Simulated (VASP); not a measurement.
# MnO2 (fluorite type) (Fm-3m) in VASP: notebook

MnO2 (fluorite type) is run at these levels: PBE; tasks: single point.

Program: VASP 6.6.1. These are calculated values, not measurements. Logs are shortened: lines on timing, memory, paths and dates and some standing lists are left out, and cuts for length are marked.

### 1 The cell of the first run

The structure is cubic, space group Fm-3m (No. 225). The conventional cell has a = 4.589 Å, b = 4.589 Å, c = 4.589 Å, α = 90.00°, β = 90.00°, γ = 90.00°. Mn (site symmetry m-3m) has 8 O at 1.99 Å within 2.6 Å. Within 2.6 Å of O (site symmetry -43m) lie 4 Mn at 1.99 Å and 6 O at 2.29 Å.

### 2 Single point, PBE

INCAR

```
SYSTEM = MnO2
PREC = Accurate
ENCUT = 520
EDIFF = 1E-6
ISMEAR = -1
SIGMA = 0.06122561905347299
LREAL = .FALSE.
LASPH = .TRUE.
NELM = 80
ALGO = Normal
ISIF = 2
LWAVE = .FALSE.
LCHARG = .FALSE.
GGA = PE
NBANDS = 20
```

KPOINTS

```
regular mesh
0
G
  14 14 14
  0 0 0
```

POSCAR

```
MnO2
1.0
    0.0000000000      2.2943932587      2.2943932587
    2.2943932587      0.0000000000      2.2943932587
    2.2943932587      2.2943932587      0.0000000000
Mn O
1 2
Direct
    0.0000000000      0.0000000000      0.0000000000
    0.2500000000      0.2500000000      0.2500000000
    0.7500000000      0.7500000000      0.7500000000
```

Potentials or basis: VASP PAW PBE potentials, release 64 (Mn_pv, O).

Command:

```sh
$ cat potpaw_PBE.64/Mn_pv/POTCAR potpaw_PBE.64/O/POTCAR > POTCAR
$ mpirun -np 1 vasp_std > vasp.out
```

OUTCAR:

```text
SYSTEM = MnO2
   PREC = Accurate
   ENCUT = 520
   EDIFF = 1E-6
   ISMEAR = -1
   LREAL = .FALSE.
   LASPH = .TRUE.
   NELM = 80
   ISIF = 2
   GGA = PE

 ion  position               nearest neighbor table
   1  0.000  0.000  0.000-   2 1.99   3 1.99   3 1.99   3 1.99   3 1.99   2 1.99   2 1.99   2 1.99

   2  0.250  0.250  0.250-   1 1.99   1 1.99   1 1.99   1 1.99
   3  0.750  0.750  0.750-   1 1.99   1 1.99   1 1.99   1 1.99

  LATTYP: Found a face centered cubic cell.
 ALAT       =     4.5887865174

  Lattice vectors:

 A1 = (   0.0000000000,   2.2943932587,   2.2943932587)
 A2 = (   2.2943932587,   0.0000000000,   2.2943932587)
 A3 = (   2.2943932587,   2.2943932587,   0.0000000000)

Analysis of symmetry for initial positions (statically):
=====================================================================
 Subroutine PRICEL returns:
 Original cell was already a primitive cell.

 Routine SETGRP: Setting up the symmetry group for a
 face centered cubic supercell.

 Subroutine GETGRP returns: Found 48 space group operations
 (whereof 48 operations were pure point group operations)
 out of a pool of 48 trial point group operations.

The static configuration has the point symmetry O_h .

Analysis of symmetry for dynamics (positions and initial velocities):
=====================================================================
 Subroutine PRICEL returns:
 Original cell was already a primitive cell.

 Routine SETGRP: Setting up the symmetry group for a
 face centered cubic supercell.

 Subroutine GETGRP returns: Found 48 space group operations
 (whereof 48 operations were pure point group operations)
 out of a pool of 48 trial point group operations.

The dynamic configuration has the point symmetry O_h .

 Subroutine INISYM returns: Found 48 space group operations
 (whereof 48 operations are pure point group operations),
 and found     1 'primitive' translations

----------------------------------------------------------------------------------------

                                     Primitive cell

  volume of cell :      24.1565

  direct lattice vectors                    reciprocal lattice vectors
     0.000000000  2.294393259  2.294393259    -0.217922537  0.217922537  0.217922537
     2.294393259  0.000000000  2.294393259     0.217922537 -0.217922537  0.217922537
     2.294393259  2.294393259  0.000000000     0.217922537  0.217922537 -0.217922537

  length of vectors
     3.244762064  3.244762064  3.244762064     0.377452906  0.377452906  0.377452906

  position of ions in fractional coordinates (direct lattice)
     0.000000000  0.000000000  0.000000000
     0.250000000  0.250000000  0.250000000
     0.750000000  0.750000000  0.750000000

  ion indices of the primitive-cell ions
   primitive index   ion index
                 1           1
                 2           2
                 3           3

----------------------------------------------------------------------------------------

 KPOINTS: regular mesh

Automatic generation of k-mesh.
 Grid dimensions read from file:
 generate k-points for:   14   14   14

 Generating k-lattice:

  Cartesian coordinates                     Fractional coordinates (reciprocal lattice)
    -0.015565896  0.015565896  0.015565896     0.071428571  0.000000000  0.000000000
     0.015565896 -0.015565896  0.015565896     0.000000000  0.071428571  0.000000000
     0.015565896  0.015565896 -0.015565896     0.000000000  0.000000000  0.071428571

  Length of vectors
     0.026960922  0.026960922  0.026960922

  Shift w.r.t. Gamma in fractional coordinates (k-lattice)
     0.000000000  0.000000000  0.000000000

 Subroutine IBZKPT returns following result:
 ===========================================

 Found    104 irreducible k-points:

 Following reciprocal coordinates:
            Coordinates               Weight
  0.000000  0.000000  0.000000      1.000000
  0.071429  0.000000  0.000000      8.000000
  0.142857  0.000000  0.000000      8.000000
  0.214286  0.000000  0.000000      8.000000
  0.285714  0.000000  0.000000      8.000000
  0.357143  0.000000  0.000000      8.000000
[... 16 lines left out ...]
  0.214286  0.142857  0.000000     24.000000
  0.285714  0.142857  0.000000     24.000000
 [... further k-points ...]
   k-points           NKPTS =    104   k-points in BZ     NKDIM =    104   number of bands    NBANDS=     20
   number of dos      NEDOS =    301   number of ions     NIONS =      3
   total plane-waves  NPLWV =  13824
   dimension x,y,z NGX =    24 NGY =   24 NGZ =   24
   dimension x,y,z NGXF=    48 NGYF=   48 NGZF=   48
   ions per type =               1   2
   NGX,Y,Z   is equivalent  to a cutoff of  12.30, 12.30, 12.30 a.u.
   NGXF,Y,Z  is equivalent  to a cutoff of  24.59, 24.59, 24.59 a.u.
 SYSTEM =  MnO2
   PREC   = accura    normal or accurate (medium, high low for compatibility)
   ISTART =      0    job   : 0-new  1-cont  2-samecut
   ICHARG =      2    charge: 1-file 2-atom 10-const
   ISPIN  =      1    spin polarized calculation?
   LNONCOLLINEAR =      F non collinear calculations
   LSORBIT =      F    spin-orbit coupling
   LASPH  =      T    aspherical Exc in radial PAW
   ENCUT  =  520.0 eV  38.22 Ry    6.18 a.u.   6.03  6.03  6.03*2*pi/ulx,y,z
   NELM   =     80;   NELMIN=  2; NELMDL= -5     # of ELM steps
   EDIFF  = 0.1E-05   stopping-criterion for ELM
   LREAL  =      F    real-space projection
   EDIFFG = 0.1E-04   stopping-criterion for IOM
   NSW    =      0    number of steps for IOM
   IBRION =     -1    ionic relax: 0-MD 1-quasi-New 2-CG
   NFREE  =      0    steps in history (QN), initial steepest desc. (CG)
   ISIF   =      2    stress and relaxation
   ISYM   =      2    0-nonsym 1-usesym 2-fastsym
   POTIM  = 0.5000    time-step for ionic-motion
   TEBEG  =    0.0;   TEEND  =   0.0 temperature during run
   PSTRESS=    0.0 pullay stress
   NELECT =      25.0000    total number of electrons
   NUPDOWN=      -1.0000    fix difference up-down
   EMIN   =  10.00;   EMAX   =-10.00  energy-range for DOS
   EFERMI =   0.00;   METHOD = LEGACY
   ISMEAR =    -1;   SIGMA  =   0.06  broadening in eV -4-tet -1-fermi 0-gaus
   EFERMI_NEDOS =   21; number of points for ismear=-14 and -15
   IALGO  =     38    algorithm
   IMIX   =      4    mixing-type and parameters
     AMIX     =   0.40;   BMIX     =  1.00
     AMIX_MAG =   1.60;   BMIX_MAG =  1.00
  volume/ion in A,a.u.               =       8.05        54.34
  Fermi-wavevector in a.u.,A,eV,Ry     =   1.655936  3.129266 37.308879  2.742125
  Thomas-Fermi vector in A             =   2.743947
   LORBIT       =      0    0 simple, 1 ext, 2 COOP (PROOUT), +10 PAW based schemes
   GGA     = PE    functional components
   LHFCALC =     F    Hartree Fock is set to
   AEXX    =    0.0000 exact exchange contribution
   IVDW    =     0    specifies the selected vdW correction
   LEPSILON=     F    determine dielectric tensor
   LRPA    =     F    only Hartree local field effects (RPA)
 non-spin polarized calculation
  energy-cutoff  :      520.00
  volume of cell :       24.16
 maximum number of plane-waves:       663
   NGX = 13   NGY = 13   NGZ = 13

 number of electron      25.0000021 magnetization

 Free energy of the ion-electron system (eV)
  ---------------------------------------------------
  ext. energy  EPLUGINS =         0.00000000
  ---------------------------------------------------
  free energy    TOTEN  =       -22.11678536 eV

  energy without entropy =      -22.05863076  energy(sigma->0) =      -22.08770806

 E-fermi :   7.4040     XC(G=0): -13.0109

 val. band max:        7.4028593258   @ k =  -0.4286   0.2857   0.1429
 cond. band min:       7.4051666436   @ k =   0.2857   0.2857   0.0000
 fundamental gap:      0.0023073178
 Fermi energy:         7.4040081120

 k-point     1 :       0.0000    0.0000    0.0000
  band No.  band energies     occupation
      1     -41.1687      2.00000
      2     -41.1687      2.00000
      3     -41.1687      2.00000
      4     -13.8684      2.00000
      5      -8.8165      2.00000
      6       0.4310      2.00000
[... 12 lines left out ...]
     19      21.1442      0.00000
     20      21.1442      0.00000

 k-point     2 :       0.0714    0.0000    0.0000
  band No.  band energies     occupation
      1     -41.1720      2.00000
      2     -41.1692      2.00000
      3     -41.1692      2.00000
      4     -13.8032      2.00000
      5      -8.9123      2.00000
      6       0.4780      2.00000
[... 12 lines left out ...]
     19      21.3213      0.00000
     20      21.3213      0.00000

 k-point     3 :       0.1429    0.0000    0.0000
  band No.  band energies     occupation
      1     -41.1811      2.00000
      2     -41.1705      2.00000
      3     -41.1705      2.00000
      4     -13.6137      2.00000
      5      -9.1766      2.00000
      6       0.6136      2.00000
[... 12 lines left out ...]
     19      21.8373      0.00000
     20      21.8373      0.00000

 k-point     4 :       0.2143    0.0000    0.0000
  band No.  band energies     occupation
      1     -41.1941      2.00000
      2     -41.1724      2.00000
      3     -41.1724      2.00000
      4     -13.3141      2.00000
      5      -9.5551      2.00000
      6       0.8207      2.00000
[... 12 lines left out ...]
     19      22.6498      0.00000
     20      22.6498      0.00000

 k-point     5 :       0.2857    0.0000    0.0000
  band No.  band energies     occupation
      1     -41.2086      2.00000
      2     -41.1745      2.00000
      3     -41.1745      2.00000
      4     -12.9274      2.00000
      5      -9.9951      2.00000
      6       1.0687      2.00000
[... 12 lines left out ...]
     19      23.6939      0.00000
     20      23.6939      0.00000

 k-point     6 :       0.3571    0.0000    0.0000
  band No.  band energies     occupation
      1     -41.2216      2.00000
      2     -41.1764      2.00000
      3     -41.1764      2.00000
      4     -12.4845      2.00000
      5     -10.4596      2.00000
      6       1.3117      2.00000
[... 12 lines left out ...]
     19      24.8762      0.00000
     20      24.8762      0.00000

 k-point     7 :       0.4286    0.0000    0.0000
  band No.  band energies     occupation
      1     -41.2305      2.00000
      2     -41.1776      2.00000
      3     -41.1776      2.00000
      4     -12.0254      2.00000
      5     -10.9194      2.00000
      6       1.4927      2.00000
[... 12 lines left out ...]
     19      26.0323      0.00000
     20      26.0323      0.00000
[... 277 lines left out ...]
 k-point    20 :      -0.1429    0.0714    0.0000
  band No.  band energies     occupation
      1     -41.1864      2.00000
      2     -41.1734      2.00000
      3     -41.1707      2.00000
      4     -13.4711      2.00000
      5      -9.3568      2.00000
      6       0.5597      2.00000
[... 12 lines left out ...]
     19      22.0926      0.00000
     20      22.4253      0.00000

 k-point    21 :      -0.0714    0.0714    0.0000
  band No.  band energies     occupation
      1     -41.1766      2.00000
      2     -41.1710      2.00000
      3     -41.1695      2.00000
      4     -13.6969      2.00000
      5      -9.0620      2.00000
      6       0.4775      2.00000
[... 12 lines left out ...]
     19      21.5341      0.00000
     20      21.7521      0.00000

 k-point    22 :       0.1429    0.1429    0.0000
  band No.  band energies     occupation
      1     -41.1814      2.00000
      2     -41.1730      2.00000
      3     -41.1730      2.00000
      4     -13.5312      2.00000
      5      -9.2678      2.00000
      6       0.5426      2.00000
[... 12 lines left out ...]
     19      22.3314      0.00000
     20      22.3314      0.00000

 k-point    23 :       0.2143    0.1429    0.0000
  band No.  band energies     occupation
      1     -41.1899      2.00000
      2     -41.1752      2.00000
      3     -41.1749      2.00000
      4     -13.3132      2.00000
      5      -9.5207      2.00000
      6       0.6408      2.00000
[... 12 lines left out ...]
     19      22.9191      0.00000
     20      23.0011      0.00000

 k-point    24 :       0.2857    0.1429    0.0000
  band No.  band energies     occupation
      1     -41.2016      2.00000
      2     -41.1774      2.00000
      3     -41.1772      2.00000
      4     -12.9983      2.00000
      5      -9.8603      2.00000
      6       0.8092      2.00000
[... 12 lines left out ...]
     19      23.5873      0.00000
     20      23.8779      0.00000

 [... further k-points ...]
[... 5 lines left out ...]
  --------------------------------------------------------------------------------------
  -------------------------------------------------------------------------------------
  Total        1.0430246      1.0430246      1.0430246     -0.0000000      0.0000000      0.0000000
  in kB       69.1785650     69.1785650     69.1785650     -0.0000000      0.0000000      0.0000000
  external PRESSURE =      69.1785650 kB  Pullay stress =       0.0000000 kB

 VOLUME and BASIS-vectors are now :
 -----------------------------------------------------------------------------
  energy-cutoff  :      520.00
  volume of cell :       24.16
      direct lattice vectors                 reciprocal lattice vectors
     0.000000000  2.294393259  2.294393259    -0.217922537  0.217922537  0.217922537
     2.294393259  0.000000000  2.294393259     0.217922537 -0.217922537  0.217922537
     2.294393259  2.294393259  0.000000000     0.217922537  0.217922537 -0.217922537

 POSITION                                       TOTAL-FORCE (eV/Angst)
 -----------------------------------------------------------------------------------
      0.00000      0.00000      0.00000        -0.000000     -0.000000     -0.000000
      1.14720      1.14720      1.14720         0.000000      0.000000      0.000000
      3.44159      3.44159      3.44159        -0.000000     -0.000000     -0.000000
 -----------------------------------------------------------------------------------
    total drift:                               -0.000000      0.000000      0.000000

  FREE ENERGIE OF THE ION-ELECTRON SYSTEM (eV)
  ---------------------------------------------------
  free  energy   TOTEN  =       -22.1167853631 eV

  energy  without entropy=      -22.0586307631  energy(sigma->0) =      -22.08770806
```

It took 26 s on 1 thread of Intel Xeon Platinum 8559C (Emerald Rapids), shared host; peak memory 0.17 GiB.

Results:

```yaml
Free_energy: -22.1168 eV
Pressure: 6.9 GPa
```

Caveat: an odd number of electrons without spin polarisation forces a metal; a magnetic or distorted state may lie lower; the run has no spin polarisation; semilocal functionals often make such compounds metallic where correlation or magnetic order opens a gap, which also shifts bond lengths. Spin polarisation is off, so any magnetic state and its effect on volume and gap are missing.

(Continued in part 2 of 3.)
